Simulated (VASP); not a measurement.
# Ir (Fm-3m) in VASP: further runs

Runs on Ir. Level: PBE. Tasks: single point, relaxation of cell and atoms.

Everything below comes from runs of VASP 6.6.1. Logs are shortened: lines on timing, memory, paths and dates and some standing lists are left out, and cuts for length are marked.

## (1) The cell of the first run

It takes space group Fm-3m (No. 225, cubic). The conventional cell has a = 3.771 Å, b = 3.771 Å, c = 3.771 Å, α = 90.00°, β = 90.00°, γ = 90.00°. Ir (site symmetry m-3m) has 12 Ir at 2.67 Å within 3.5 Å.

## (2) Single point, PBE

INCAR reads:

```
SYSTEM = Ir
  PREC = Accurate
  ENCUT = 500
  EDIFF = 1E-6
  ISMEAR = 0
  SIGMA = 0.1
  LREAL = .False.
  LASPH = .True.
  NELM = 120
  ALGO = Normal
  ISIF = 2
  LWAVE = .False.
  LCHARG = .False.
  GGA = PE
  NBANDS = 10
  GGA_COMPAT = .False.
```

KPOINTS reads:

```
regular mesh
0
Gamma
  8 8 8
  0 0 0
```

POSCAR reads:

```
Ir
1.0
    0.0000000000      1.8852801696      1.8852801696
    1.8852801696      0.0000000000      1.8852801696
    1.8852801696      1.8852801696      0.0000000000
Ir
1
Direct
    0.0000000000      0.0000000000      0.0000000000
```

Potentials or basis: VASP PAW PBE potentials, release 64 (Ir).

Launch:

```
$ cat potpaw_PBE.64/Ir/POTCAR > POTCAR
$ mpirun -np 1 vasp_std > vasp.out
```

OUTCAR:

```text
SYSTEM = Ir
   PREC = Accurate
   ENCUT = 500
   EDIFF = 1E-6
   ISMEAR = 0
   LREAL = .False.
   LASPH = .True.
   NELM = 120
   ISIF = 2
   GGA = PE

 ion  position               nearest neighbor table
   1  0.000  0.000  0.000-

  LATTYP: Found a face centered cubic cell.
 ALAT       =     3.7705603392

  Lattice vectors:

 A1 = (   0.0000000000,   1.8852801696,   1.8852801696)
 A2 = (   1.8852801696,   0.0000000000,   1.8852801696)
 A3 = (   1.8852801696,   1.8852801696,   0.0000000000)

Analysis of symmetry for initial positions (statically):
=====================================================================
 Subroutine PRICEL returns:
 Original cell was already a primitive cell.

 Routine SETGRP: Setting up the symmetry group for a
 face centered cubic supercell.

 Subroutine GETGRP returns: Found 48 space group operations
 (whereof 48 operations were pure point group operations)
 out of a pool of 48 trial point group operations.

The static configuration has the point symmetry O_h .

Analysis of symmetry for dynamics (positions and initial velocities):
=====================================================================
 Subroutine PRICEL returns:
 Original cell was already a primitive cell.

 Routine SETGRP: Setting up the symmetry group for a
 face centered cubic supercell.

 Subroutine GETGRP returns: Found 48 space group operations
 (whereof 48 operations were pure point group operations)
 out of a pool of 48 trial point group operations.

The dynamic configuration has the point symmetry O_h .

 Subroutine INISYM returns: Found 48 space group operations
 (whereof 48 operations are pure point group operations),
 and found     1 'primitive' translations

----------------------------------------------------------------------------------------

                                     Primitive cell

  volume of cell :      13.4016

  direct lattice vectors                    reciprocal lattice vectors
     0.000000000  1.885280170  1.885280170    -0.265212571  0.265212571  0.265212571
     1.885280170  0.000000000  1.885280170     0.265212571 -0.265212571  0.265212571
     1.885280170  1.885280170  0.000000000     0.265212571  0.265212571 -0.265212571

  length of vectors
     2.666188785  2.666188785  2.666188785     0.459361647  0.459361647  0.459361647

  position of ions in fractional coordinates (direct lattice)
     0.000000000  0.000000000  0.000000000

  ion indices of the primitive-cell ions
   primitive index   ion index
                 1           1

----------------------------------------------------------------------------------------

 KPOINTS: regular mesh

Automatic generation of k-mesh.
 Grid dimensions read from file:
 generate k-points for:    8    8    8

 Generating k-lattice:

  Cartesian coordinates                     Fractional coordinates (reciprocal lattice)
    -0.033151571  0.033151571  0.033151571     0.125000000  0.000000000  0.000000000
     0.033151571 -0.033151571  0.033151571     0.000000000  0.125000000  0.000000000
     0.033151571  0.033151571 -0.033151571     0.000000000  0.000000000  0.125000000

  Length of vectors
     0.057420206  0.057420206  0.057420206

  Shift w.r.t. Gamma in fractional coordinates (k-lattice)
     0.000000000  0.000000000  0.000000000

 Subroutine IBZKPT returns following result:
 ===========================================

 Found     29 irreducible k-points:

 Following reciprocal coordinates:
            Coordinates               Weight
  0.000000  0.000000  0.000000      1.000000
  0.125000  0.000000  0.000000      8.000000
  0.250000  0.000000  0.000000      8.000000
  0.375000  0.000000  0.000000      8.000000
  0.500000  0.000000  0.000000      4.000000
  0.125000  0.125000  0.000000      6.000000
[... 16 lines left out ...]
  0.500000  0.250000  0.125000     48.000000
 -0.375000  0.250000  0.125000     24.000000
 [... further k-points ...]
   k-points           NKPTS =     29   k-points in BZ     NKDIM =     29   number of bands    NBANDS=     10
   number of dos      NEDOS =    301   number of ions     NIONS =      1
   total plane-waves  NPLWV =   8000
   dimension x,y,z NGX =    20 NGY =   20 NGZ =   20
   dimension x,y,z NGXF=    40 NGYF=   40 NGZF=   40
   ions per type =               1
   NGX,Y,Z   is equivalent  to a cutoff of  12.47, 12.47, 12.47 a.u.
   NGXF,Y,Z  is equivalent  to a cutoff of  24.94, 24.94, 24.94 a.u.
 SYSTEM =  Ir
   PREC   = accura    normal or accurate (medium, high low for compatibility)
   ISTART =      0    job   : 0-new  1-cont  2-samecut
   ICHARG =      2    charge: 1-file 2-atom 10-const
   ISPIN  =      1    spin polarized calculation?
   LNONCOLLINEAR =      F non collinear calculations
   LSORBIT =      F    spin-orbit coupling
   LASPH  =      T    aspherical Exc in radial PAW
   ENCUT  =  500.0 eV  36.75 Ry    6.06 a.u.   4.86  4.86  4.86*2*pi/ulx,y,z
   NELM   =    120;   NELMIN=  2; NELMDL= -5     # of ELM steps
   EDIFF  = 0.1E-05   stopping-criterion for ELM
   LREAL  =      F    real-space projection
[... 7 lines left out ...]
   TEBEG  =    0.0;   TEEND  =   0.0 temperature during run
   PSTRESS=    0.0 pullay stress
   NELECT =       9.0000    total number of electrons
   NUPDOWN=      -1.0000    fix difference up-down
   EMIN   =  10.00;   EMAX   =-10.00  energy-range for DOS
   EFERMI =   0.00;   METHOD = LEGACY
   ISMEAR =     0;   SIGMA  =   0.10  broadening in eV -4-tet -1-fermi 0-gaus
   EFERMI_NEDOS =   21; number of points for ismear=-14 and -15
   IALGO  =     38    algorithm
   IMIX   =      4    mixing-type and parameters
     AMIX     =   0.40;   BMIX     =  1.00
     AMIX_MAG =   1.60;   BMIX_MAG =  1.00
  volume/ion in A,a.u.               =      13.40        90.44
  Fermi-wavevector in a.u.,A,eV,Ry     =   1.433628  2.709164 27.963903  2.055289
  Thomas-Fermi vector in A             =   2.553125
   LORBIT       =      0    0 simple, 1 ext, 2 COOP (PROOUT), +10 PAW based schemes
   GGA     = PE    functional components
   LHFCALC =     F    Hartree Fock is set to
   AEXX    =    0.0000 exact exchange contribution
   IVDW    =     0    specifies the selected vdW correction
   LEPSILON=     F    determine dielectric tensor
   LRPA    =     F    only Hartree local field effects (RPA)
 non-spin polarized calculation
 Gauss-broadening in eV      SIGMA  =   0.10
  energy-cutoff  :      500.00
  volume of cell :       13.40
 maximum number of plane-waves:       360
   NGX =  9   NGY =  9   NGZ =  9

 number of electron       9.0000001 magnetization

 Free energy of the ion-electron system (eV)
  ---------------------------------------------------
  ext. energy  EPLUGINS =         0.00000000
  ---------------------------------------------------
  free energy    TOTEN  =        -8.66062092 eV

  energy without entropy =       -8.65263595  energy(sigma->0) =       -8.65662844

 E-fermi :  11.4391     XC(G=0): -14.3114

 val. band max:       11.3916163514   @ k =  -0.3750   0.1250   0.0000
 cond. band min:      11.4647178356   @ k =  -0.3750   0.2500   0.0000
 fundamental gap:      0.0731014841
 Fermi energy:        11.4391056670

 k-point     1 :       0.0000    0.0000    0.0000
  band No.  band energies     occupation
      1      -0.3407      2.00000
      2       7.1544      2.00000
      3       7.1544      2.00000
      4       7.1544      2.00000
      5      10.0979      2.00000
      6      10.0979      2.00000
      7      25.5574      0.00000
      8      31.4975      0.00000
      9      31.4975      0.00000
     10      31.4975      0.00000

 k-point     2 :       0.1250    0.0000    0.0000
  band No.  band energies     occupation
      1       0.3700      2.00000
      2       6.8036      2.00000
      3       7.4399      2.00000
      4       7.4399      2.00000
      5       9.9353      2.00000
      6       9.9353      2.00000
      7      26.7557      0.00000
      8      28.8742      0.00000
      9      32.7054      0.00000
     10      32.7054      0.00000

 k-point     3 :       0.2500    0.0000    0.0000
  band No.  band energies     occupation
      1       1.9569      2.00000
      2       6.6186      2.00000
      3       7.6330      2.00000
      4       7.6330      2.00000
      5      10.2795      2.00000
      6      10.2795      2.00000
      7      25.3609      0.00000
      8      28.4613      0.00000
      9      35.7216      0.00000
     10      35.7224      0.00000

 k-point     4 :       0.3750    0.0000    0.0000
  band No.  band energies     occupation
      1       2.6853      2.00000
      2       7.2502      2.00000
      3       7.2502      2.00000
      4       8.4829      2.00000
      5      11.6088      0.01639
      6      11.6088      0.01639
      7      21.7954      0.00000
      8      26.2222      0.00000
      9      33.4460      0.00000
     10      33.4460      0.00000

 k-point     5 :       0.5000    0.0000    0.0000
  band No.  band energies     occupation
      1       2.6786      2.00000
      2       7.0380      2.00000
      3       7.0380      2.00000
      4      10.4814      2.00000
      5      12.3815      0.00000
      6      12.3815      0.00000
      7      19.2239      0.00000
      8      25.1297      0.00000
      9      31.6326      0.00000
     10      31.6326      0.00000

 k-point     6 :       0.1250    0.1250    0.0000
  band No.  band energies     occupation
      1       0.6132      2.00000
      2       6.4369      2.00000
      3       7.7181      2.00000
      4       7.7181      2.00000
      5       9.2644      2.00000
      6      10.3889      2.00000
      7      27.2365      0.00000
      8      29.8868      0.00000
      9      31.8327      0.00000
     10      31.8327      0.00000

 k-point     7 :       0.2500    0.1250    0.0000
  band No.  band energies     occupation
      1       1.9995      2.00000
      2       5.8827      2.00000
      3       7.7703      2.00000
      4       8.1899      2.00000
      5       9.3982      2.00000
      6      10.8163      2.00000
      7      27.2570      0.00000
      8      29.1986      0.00000
      9      32.4333      0.00000
     10      33.1848      0.00000

 k-point     8 :       0.3750    0.1250    0.0000
  band No.  band energies     occupation
      1       3.1654      2.00000
      2       6.5430      2.00000
      3       7.0024      2.00000
      4       7.9855      2.00000
      5      11.4996      0.39263
      6      11.9024      0.00000
      7      23.3678      0.00000
      8      27.7803      0.00000
      9      31.6858      0.00000
     10      33.4824      0.00000

 k-point     9 :       0.5000    0.1250    0.0000
  band No.  band energies     occupation
      1       3.2592      2.00000
      2       6.4995      2.00000
      3       7.6179      2.00000
      4       8.5232      2.00000
      5      12.4323      0.00000
      6      14.1379      0.00000
      7      19.3007      0.00000
      8      26.3802      0.00000
      9      30.9104      0.00000
     10      31.0952      0.00000
[... 118 lines left out ...]
 k-point    19 :       0.5000    0.3750    0.0000
  band No.  band energies     occupation
      1       3.2691      2.00000
      2       3.8957      2.00000
      3       9.8561      2.00000
      4      11.3407      1.83619
      5      12.7441      0.00000
      6      15.1876      0.00000
      7      21.3867      0.00000
      8      25.0362      0.00000
      9      25.0600      0.00000
     10      33.8875      0.00000

 k-point    20 :      -0.3750    0.3750    0.0000
  band No.  band energies     occupation
      1       3.8470      2.00000
      2       4.9017      2.00000
      3       8.2531      2.00000
      4      10.4152      2.00000
      5      12.0560      0.00000
      6      18.0034      0.00000
      7      19.5146      0.00000
      8      23.5039      0.00000
      9      27.4713      0.00000
     10      33.0435      0.00000

 k-point    21 :       0.5000    0.5000    0.0000
  band No.  band energies     occupation
      1       2.8201      2.00000
      2       3.4141      2.00000
      3      12.3573      0.00000
      4      13.0154      0.00000
      5      13.0154      0.00000
      6      13.0727      0.00000
      7      22.6717      0.00000
      8      23.3477      0.00000
      9      23.3477      0.00000
     10      33.3671      0.00000

 k-point    22 :       0.3750    0.2500    0.1250
  band No.  band energies     occupation
      1       3.4231      2.00000
      2       5.3649      2.00000
      3       7.0490      2.00000
      4       9.3420      2.00000
      5       9.4163      2.00000
      6      12.2565      0.00000
      7      26.1491      0.00000
      8      29.0886      0.00000
      9      30.3989      0.00000
     10      32.2623      0.00000

 k-point    23 :       0.5000    0.2500    0.1250
  band No.  band energies     occupation
      1       4.2473      2.00000
      2       5.9563      2.00000
      3       6.4045      2.00000
      4       8.9118      2.00000
      5      11.2140      1.99854
      6      14.4880      0.00000
      7      22.1201      0.00000
      8      27.4655      0.00000
      9      28.5375      0.00000
     10      33.4730      0.00000

 k-point    24 :      -0.3750    0.2500    0.1250
  band No.  band energies     occupation
      1       4.2495      2.00000
      2       5.6805      2.00000
      3       7.4784      2.00000
      4       8.5642      2.00000
      5      12.0205      0.00000
      6      16.8262      0.00000
      7      18.5166      0.00000
      8      27.4645      0.00000
      9      27.9463      0.00000
     10      31.6564      0.00000

 [... further k-points ...]

------------------------ aborting loop because EDIFF is reached ----------------------------------------

  FORCE on cell =-STRESS in cart. coord.  units (eV):
  Direction    XX          YY          ZZ          XY          YZ          ZX
  --------------------------------------------------------------------------------------
  -------------------------------------------------------------------------------------
  Total        3.0065586      3.0065586      3.0065586     -0.0000000      0.0000000      0.0000000
  in kB      359.4368175    359.4368175    359.4368175     -0.0000000      0.0000000      0.0000000
  external PRESSURE =     359.4368175 kB  Pullay stress =       0.0000000 kB

 VOLUME and BASIS-vectors are now :
 -----------------------------------------------------------------------------
  energy-cutoff  :      500.00
  volume of cell :       13.40
      direct lattice vectors                 reciprocal lattice vectors
     0.000000000  1.885280170  1.885280170    -0.265212571  0.265212571  0.265212571
     1.885280170  0.000000000  1.885280170     0.265212571 -0.265212571  0.265212571
     1.885280170  1.885280170  0.000000000     0.265212571  0.265212571 -0.265212571

 POSITION                                       TOTAL-FORCE (eV/Angst)
 -----------------------------------------------------------------------------------
      0.00000      0.00000      0.00000         0.000000      0.000000      0.000000
 -----------------------------------------------------------------------------------
    total drift:                                0.000000      0.000000      0.000000

  FREE ENERGIE OF THE ION-ELECTRON SYSTEM (eV)
  ---------------------------------------------------
  free  energy   TOTEN  =        -8.6606209191 eV

  energy  without entropy=       -8.6526359516  energy(sigma->0) =       -8.65662844
```

Run time: 2.5 s. Hardware: 1 thread of Intel Xeon 6975P-C (Granite Rapids), shared host; peak memory 0.12 GiB.

What came out:

| Quantity | Value |
| --- | --- |
| Free energy | -8.6606 eV |
| Pressure | 35.9 GPa |

Levels at points of the mesh, in eV from the Fermi level:
| k point | band 1 | band 2 | band 3 | band 4 | band 5 | band 6 | band 7 | band 8 |
| --- | --- | --- | --- | --- | --- | --- | --- | --- |
| (0.00, 0.00, 0.00) | -11.78 | -4.28 | -4.28 | -4.28 | -1.34 | -1.34 | 14.12 | 20.06 |
| (0.50, 0.00, 0.00) | -8.76 | -4.40 | -4.40 | -0.96 | 0.94 | 0.94 | 7.78 | 13.69 |
| (0.50, 0.50, 0.00) | -8.62 | -8.03 | 0.92 | 1.58 | 1.58 | 1.63 | 11.23 | 11.91 |

Caveat: the k points lie up to 0.36 Å⁻¹ apart; spin-orbit coupling is left out, which moves the levels of the heavy elements.

(Continued in part 2 of 2.)
